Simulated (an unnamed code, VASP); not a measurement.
NaH in VASP and in the unnamed code

The input INCAR:

```
  ALGO = Normal
  EDIFF = 1E-6
  ENCUT = 520
  GGA = PE
  ISIF = 2
  ISMEAR = -1
  LASPH = T
  LCHARG = F
  LREAL = F
  LWAVE = F
  NBANDS = 11
  NELM = 80
  PREC = Accurate
  SIGMA = 0.02
```

KPOINTS

```
k-points
0
Gamma
  8 8 8
```

Contents of POSCAR:

```
NaH
1.0
    0.0000000000      2.5969210614      2.4647377794
    2.5969210614      0.0000000000      2.4647377794
    2.5969210614      2.5969210614      0.0000000000
Na H
1 1
Direct
    0.0000000000      0.0000000000      0.0000000000
    0.2500000000      0.2500000000      0.2500000000
```

Input for the unnamed code:

```yaml
crystal:
  lattice:
    - [0.0, 2.5969210614, 2.4647377794]
    - [2.5969210614, 0.0, 2.4647377794]
    - [2.5969210614, 2.5969210614, 0.0]
  atoms:
    - { symbol: Na, position: [0.0, 0.0, 0.0] }
    - { symbol: H, position: [0.25, 0.25, 0.25] }
kpoints:
  mp_grid: { grid: [8, 8, 8] }
  band_path:
    path:
      - [0.0, 0.0, 0.0]
      - [-0.5, -0.5, 0.0]
      - [-0.375, -0.375, 0.25]
      - [-0.375, 0.0, 0.375]
      - [0.0, 0.0, 0.5]
      - [-0.5, -0.25, 0.25]
      - [0.388021, -0.5, -0.111979]
    npoints: 1
hamiltonian:
  xc: pbe
scf:
  occupations: { method: fermi_dirac, width: 0.02 }
  n_extra_bands: 4
output:
  forces: true
  stress: true
  eigenvalues: true
```

Change from the starting cell: uniaxial_z strain -5.1%.

Alike in both runs: task single point; functional PBE; k mesh 8 × 8 × 8; occupations fermi-dirac, width 0.02 eV; no spin polarisation.

|  | VASP | unnamed code |
| --- | --- | --- |
| version | VASP 6.6.1 | unnamed code |
| potentials or method | VASP PAW PBE potentials, release 64 (Na_pv, H) | plane waves, PAW |
| plane-wave cutoff (eV) | 520 | 420 |
| valence electrons in the cell | 8 | 10 |

```csv
,VASP,unnamed code,unnamed code less VASP
gap on the k mesh at the Fermi level (eV),3.59,3.59,+0.003
pressure (GPa),1.2,1.3,+0.02
"traceless stress, the component that is largest in VASP (GPa)",0.06,0.06,+0.003
```

VASP's potentials hold 8 valence electrons a cell and the unnamed code's 10, so a difference there can come from the potentials and not from the codes.

How long it took:

- unnamed code: 1.2 s of wall time on 4 threads (processor not recorded), started by `dft run input.yaml --threads 4 --pin off --max-ram 3686MiB --backend cpu --events-out ev --progress --plain --runs-dir out`.

Each time is that of a single run on a shared host, so it is rough. A run may also have computed things that aren't shown. The unnamed code was a development build.
